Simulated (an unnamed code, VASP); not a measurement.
Si: VASP beside the unnamed code

```
CELL_PARAMETERS angstrom
4.72183 2.72615 1.88746
-4.72183 2.72615 1.88746
0.00000 -5.45229 1.88746
ATOMIC_POSITIONS crystal
Si 0.01980 0.71790 0.52168
Si 0.98020 0.28210 0.47832
Si 0.71400 0.71400 0.71400
Si 0.28210 0.47832 0.98020
Si 0.47832 0.98020 0.28210
Si 0.71790 0.52168 0.01980
Si 0.28600 0.28600 0.28600
Si 0.52168 0.01980 0.71790
```

Alike in both runs: functional PBE; k mesh 9 × 9 × 9; occupations gaussian, width 0.1 eV; no spin polarisation.

The unnamed code relaxed the structure, and its values are those at the end. VASP's run is a single point on that final structure, the one shown.

|  | VASP | unnamed code |
| --- | --- | --- |
| version | VASP 6.6.1 | unnamed code |
| potentials or method | VASP PAW PBE potentials, release 64 (Si) | scalar-relativistic, plane waves, PAW |
| plane-wave cutoff (eV) | 520 | 420 |
| valence electrons in the cell | 32 | 32 |

VASP gave:

| Property | Result |
| --- | --- |
| gap on the k mesh at the Fermi level (eV) | none |
| pressure (GPa) | -0.1 |

Task: What did the unnamed code give for the same quantities?

Result: gap on the k mesh at the Fermi level (eV): none; pressure (GPa): 0.0.

A gap of «none» marks a metal or a gap that the smearing closes. The functional is the same, so the differences come from potentials, cutoffs and numerics.

Run times:

- unnamed code: 36 s of wall time on 4 threads of an Arm Neoverse V1, started by `dft run input.yaml --threads 4 --pin off --max-ram 8192MiB --backend cpu --events-out ev --progress --plain --runs-dir out`.

Each run was timed once on a shared host, so it is rough. The unnamed code's time covers its whole relaxation, of 6 steps. The unnamed code was a development build. These times show the scale of the cost.
